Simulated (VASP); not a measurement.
Wanted: the native input for a VASP 6.6.1 run.

| Item | Value |
| --- | --- |
| Task | single point |
| Functional | r2SCAN |
| Potentials or basis | VASP PAW PBE potentials, release 64 (Sb, Rh_pv) |
| Cutoff | 550 eV |
| k mesh | 6 × 6 × 6 |
| Occupations | fermi-dirac, width 0.0229 eV |
| Spin | no spin polarisation |
| Dipole correction | no |
| Further INCAR settings | ALGO = Normal; EDIFF = 1e-06; NBANDS = 17; ISYM = 0 |

Crystal: SbRh.

```
Sb Rh
1.0
     0.00000    2.76679    2.76679
     2.76679    0.00000    2.76679
     2.76679    2.76679    0.00000
Sb Rh
1 1
Direct
  0.00000 0.00000 0.00000
  0.50000 0.50000 0.50000
```

These files were run (other wordings do the same):

POSCAR

```
SbRh
1.0
    0.0000000000      2.7667900000      2.7667900000
    2.7667900000      0.0000000000      2.7667900000
    2.7667900000      2.7667900000      0.0000000000
Sb Rh
1 1
Direct
    0.0000000000      0.0000000000      0.0000000000
    0.5000000000      0.5000000000      0.5000000000
```

INCAR.step1

```
PREC = Accurate
ENCUT = 550
ISMEAR = -1
SIGMA = 0.0229
LREAL = False
LASPH = True
NELM = 120
NBANDS = 17
ISYM = 0
GGA = PE
ALGO = Normal
EDIFF = 1E-5
LWAVE = True
LCHARG = False
GGA_COMPAT = False
```

INCAR.step2

```
PREC = Accurate
ENCUT = 550
EDIFF = 1E-6
ISMEAR = -1
SIGMA = 0.0229
LREAL = False
LASPH = True
NELM = 120
ALGO = Normal
ISIF = 2
LWAVE = False
LCHARG = False
METAGGA = R2SCAN
LMIXTAU = True
NBANDS = 17
ISYM = 0
ISTART = 1
GGA_COMPAT = False
```

KPOINTS

```
regular mesh
0
Gamma
  6 6 6
```

Potentials or basis: VASP PAW PBE potentials, release 64 (Sb, Rh_pv).

Launch:

```console
$ cat potpaw_PBE.64/Sb/POTCAR potpaw_PBE.64/Rh_pv/POTCAR > POTCAR
$ cp INCAR.step1 INCAR
$ mpirun -np 1 vasp_std > vasp.out
$ cp INCAR.step2 INCAR
$ mpirun -np 1 vasp_std > vasp.out
```

Results of the run:

| Quantity | Value |
| --- | --- |
| Pressure | -9.0 GPa |
| Band gap on the k mesh | zero (bands 10 and 11 overlap by 2.71 eV) |

Caveat: the cell stands under tension; the PAW data sets were made with another functional, which shifts forces and pressure a little; spin-orbit coupling is left out, which moves the levels of the heavy elements.

Run time: 5.3 min on 1 thread of Intel Xeon 8481C (shared host), peak memory 0.24 GiB.
